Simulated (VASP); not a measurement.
A run of VASP 6.6.1 is set up as follows.

The input INCAR:

```
SYSTEM = BaTiO3
  PREC = Accurate
  ENCUT = 600
  EDIFF = 1E-6
  ISMEAR = -1
  SIGMA = 0.05
  LREAL = .False.
  LASPH = .True.
  NELM = 120
  ALGO = Normal
  ISIF = 2
  LWAVE = .False.
  LCHARG = .False.
  GGA = PE
  NBANDS = 28
  GGA_COMPAT = .False.
```

File KPOINTS:

```
regular mesh
0
Gamma
  9 9 9
  0 0 0
```

File POSCAR:

```
BaTiO3
1.0
    4.0073000000      0.0000000000      0.0000000000
    0.0000000000      4.0073000000      0.0000000000
    0.0000000000      0.0000000000      4.0073000000
Ba Ti O
1 1 3
Direct
    0.5000000000      0.5000000000      0.5000000000
    0.0000000000      0.0000000000      0.0000000000
    0.5000000000      0.0000000000      0.0000000000
    0.0000000000      0.5000000000      0.0000000000
    0.0000000000      0.0000000000      0.5000000000
```

Potentials or basis: VASP PAW PBE potentials, release 64 (Ba_sv, Ti_sv, O).

Command:

```bash
$ cat potpaw_PBE.64/Ba_sv/POTCAR potpaw_PBE.64/Ti_sv/POTCAR potpaw_PBE.64/O/POTCAR > POTCAR
$ mpirun -np 1 vasp_std > vasp.out
```

What does it give for the pressure?

3.1 GPa.

Estimate the band gap on the k mesh.

1.78 eV (least direct gap 1.89 eV).

Caveat: the cell stands under pressure; spin-orbit coupling is left out, which moves the levels of the heavy elements; an odd mesh through Γ misses points on the zone boundary, where band edges can lie.

Time and hardware: the PBE single point behind this (5 atoms in its input) took 53 s of wall time on one MPI rank of Intel Xeon (Emerald Rapids). The host was shared with other jobs.
